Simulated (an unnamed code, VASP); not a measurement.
# Two plane-wave programs on Cu

Contents of POSCAR:

```
Cu
1.0
    0.0000000000      1.7532750000      1.8075000000
    1.7532750000      0.0000000000      1.8075000000
    1.7532750000      1.7532750000      0.0000000000
Cu
1
Direct
    0.0000000000      0.0000000000      0.0000000000
```

Contents of INCAR.step1:

```
SYSTEM = Cu
PREC = Accurate
ENCUT = 520
ISMEAR = 0
SIGMA = 0.15
LREAL = .FALSE.
LASPH = .TRUE.
NELM = 60
NBANDS = 12
GGA = PE
ALGO = Normal
EDIFF = 1E-4
LWAVE = .TRUE.
LCHARG = .FALSE.
```

Contents of INCAR.step2:

```
SYSTEM = Cu
PREC = Accurate
ENCUT = 520
EDIFF = 1E-6
ISMEAR = 0
SIGMA = 0.15
LREAL = .FALSE.
LASPH = .TRUE.
NELM = 60
ALGO = Normal
ISIF = 2
LWAVE = .FALSE.
LCHARG = .FALSE.
METAGGA = R2SCAN
LMIXTAU = .TRUE.
NBANDS = 12
ISTART = 1
```

The input KPOINTS:

```
Automatic mesh
0
G
  22 22 22
  0 0 0
```

Input for the unnamed code:

```yaml
crystal:
  lattice:
    - [0.0, 1.753275, 1.8075]
    - [1.753275, 0.0, 1.8075]
    - [1.753275, 1.753275, 0.0]
  atoms:
    - { symbol: Cu, position: [0.0, 0.0, 0.0] }
basis:
  ecutwfc: 500
kpoints:
  mp_grid: { grid: [22, 22, 22] }
hamiltonian:
  xc: r2scan
scf:
  occupations: { method: gaussian, width: 0.15 }
output:
  forces: true
  stress: true
  eigenvalues: true
```

Change from the starting cell: strain -0.030 along x and y, +0.000 along z, atoms carried along.

Alike in both runs: task single point; functional r2SCAN; k mesh 22 × 22 × 22; occupations gaussian, width 0.15 eV; no spin polarisation.

```csv
,VASP,unnamed code
version,VASP 6.6.1,unnamed code
potentials or method,"VASP PAW PBE potentials, release 64 (Cu)","scalar-relativistic, plane waves, PAW"
plane-wave cutoff (eV),520,500
valence electrons in the cell,11,19
```

```csv
,VASP,unnamed code,unnamed code less VASP
gap on the k mesh at the Fermi level (eV),none,none,-
pressure (GPa),5.8,5.1,-0.68
"traceless stress, the component that is largest in VASP (GPa)",-1.49,-1.48,+0.008
```

VASP's potentials were made for PBE, not for r2SCAN. A gap of «none» marks a metal or a gap that the smearing closes. The functional is the same, so the differences come from potentials, cutoffs and numerics. VASP's potentials hold 11 valence electrons a cell and the unnamed code's 19, so a difference there can come from the potentials and not from the codes.

Cost of the runs:

- unnamed code: 32 s of wall time on 1 thread of an Intel Xeon at 2.5 GHz (Skylake/Cascade Lake), started by `dft run input.yaml --threads 1 --pin off --max-ram 2560MiB --backend cpu --events-out ev --progress --plain --runs-dir out`.

Each time is that of a single run on a shared host, so it is rough. A time includes anything else that the run computed. The unnamed code was a development build.
